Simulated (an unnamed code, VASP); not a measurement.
Y in VASP and in the unnamed code

The input POSCAR:

```
Y
1.0
    0.0000000000      2.2769069128      2.9599789866
    2.2769069128      0.0000000000      2.9599789866
    2.2769069128      2.2769069128      0.0000000000
Y
1
Direct
    0.0000000000      0.0000000000      0.0000000000
```

Contents of INCAR.step1:

```
PREC = Accurate
ENCUT = 520
ISMEAR = 0
SIGMA = 0.15
LREAL = False
LASPH = True
NELM = 60
NBANDS = 12
GGA = PE
ALGO = Normal
EDIFF = 1E-4
LWAVE = True
LCHARG = False
```

The input INCAR.step2:

```
PREC = Accurate
ENCUT = 520
EDIFF = 1E-6
ISMEAR = 0
SIGMA = 0.15
LREAL = False
LASPH = True
NELM = 60
ALGO = Normal
ISIF = 2
LWAVE = False
LCHARG = False
METAGGA = R2SCAN
LMIXTAU = True
NBANDS = 12
ISTART = 1
```

File KPOINTS:

```
regular mesh
0
Gamma
  18 18 18
```

Input for the unnamed code:

```yaml
crystal:
  lattice:
    - [0.0, 2.2769069128, 2.9599789866]
    - [2.2769069128, 0.0, 2.9599789866]
    - [2.2769069128, 2.2769069128, 0.0]
  atoms:
    - { symbol: "Y", position: [0.0, 0.0, 0.0] }
basis:
  ecutwfc: 500
kpoints:
  mp_grid: { grid: [18, 18, 18] }
hamiltonian:
  xc: r2scan
scf:
  occupations: { method: gaussian, width: 0.15 }
output:
  forces: true
  stress: true
  eigenvalues: true
```

Alike in both runs: task single point; functional r2SCAN; k mesh 18 × 18 × 18; occupations gaussian, width 0.15 eV; no spin polarisation.

|  | VASP | unnamed code |
| --- | --- | --- |
| version | VASP 6.6.1 | unnamed code |
| potentials or method | VASP PAW PBE potentials, release 64 (Y_sv) | scalar-relativistic, plane waves, PAW |
| plane-wave cutoff (eV) | 520 | 500 |
| valence electrons in the cell | 11 | 11 |

The unnamed code gave:

| Property | Result |
| --- | --- |
| gap on the k mesh at the Fermi level (eV) | none |
| pressure (GPa) | 2.9 |
| traceless stress, the component that is largest in VASP (GPa) | -5.82 |

Q: Estimate VASP's values.

A: gap on the k mesh at the Fermi level (eV): none; pressure (GPa): 3.0; traceless stress, the component that is largest in VASP (GPa): -5.82.

VASP's potentials were made for PBE, not for r2SCAN. A gap of «none» marks a metal or a gap that the smearing closes. The functional is the same, so the differences come from potentials, cutoffs and numerics.

Time and hardware:

- unnamed code: 20 s of wall time on 1 thread of an Arm Neoverse V1, started by `dft run input.yaml --threads 1 --pin off --max-ram 2560MiB --backend cpu --events-out ev --progress --plain --runs-dir out`.

Each run was timed once on a host shared with other jobs, which can slow it. A time includes anything else that the run computed. The unnamed code was a development build. These times show the scale of the cost.
